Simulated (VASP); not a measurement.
Write the native input for VASP 6.6.1 that does the following.

| Item | Value |
| --- | --- |
| Task | single point |
| Functional | r2SCAN |
| Potentials or basis | VASP PAW PBE potentials, release 64 (Ta_pv) |
| Cutoff | 520 eV |
| k mesh | 22 × 22 × 22 |
| Occupations | gaussian, width 0.15 eV |
| Spin | no spin polarisation |
| Dipole correction | no |
| Further INCAR settings | ALGO = Normal; EDIFF = 1e-06; NBANDS = 12 |

The system is Ta.

```xyz
1
Lattice="-1.2713 1.6738 1.6738 1.6738 -1.2713 1.6738 1.6738 1.6738 -1.2713" Properties=species:S:1:pos:R:3 pbc="T T T"
Ta    0.0000    0.0000    0.0000
```

This cell differs from its parent crystal: ratio of the length along [111] to the lengths across it x 1.41, volume and fractional coordinates fixed.

One way to write it, as run:

POSCAR

```
Ta
1.0
   -1.2713336026      1.6738407664      1.6738407664
    1.6738407664     -1.2713336026      1.6738407664
    1.6738407664      1.6738407664     -1.2713336026
Ta
1
Direct
    0.0000000000      0.0000000000      0.0000000000
```

INCAR.step1

```
PREC = Accurate
ENCUT = 520
ISMEAR = 0
SIGMA = 0.15
LREAL = F
LASPH = T
NELM = 80
NBANDS = 12
GGA = PE
ALGO = Normal
EDIFF = 1E-4
LWAVE = T
LCHARG = F
```

INCAR.step2

```
PREC = Accurate
ENCUT = 520
EDIFF = 1E-6
ISMEAR = 0
SIGMA = 0.15
LREAL = F
LASPH = T
NELM = 80
ALGO = Normal
ISIF = 2
LWAVE = F
LCHARG = F
METAGGA = R2SCAN
LMIXTAU = T
NBANDS = 12
ISTART = 1
```

KPOINTS

```
Automatic mesh
0
Gamma
  22 22 22
```

Potentials or basis: VASP PAW PBE potentials, release 64 (Ta_pv).

Command:

```sh
$ cat potpaw_PBE.64/Ta_pv/POTCAR > POTCAR
$ cp INCAR.step1 INCAR
$ mpirun -np 1 vasp_std > vasp.out
$ cp INCAR.step2 INCAR
$ mpirun -np 1 vasp_std > vasp.out
```

It gave:

The pressure is 11.0 GPa. The band gap on the k mesh is zero (an odd number of electrons rules out a gap without spin polarisation).

Caveat: the cell stands under pressure; the PAW data sets were made with another functional, which shifts forces and pressure a little; spin-orbit coupling is left out, which moves the levels of the heavy elements.

Wall time 7.4 min on 1 thread of Intel(R) Xeon(R) Platinum 8259CL CPU @ 2.50GHz (Skylake/Cascade Lake), with other jobs on the host, peak memory 0.31 GiB.
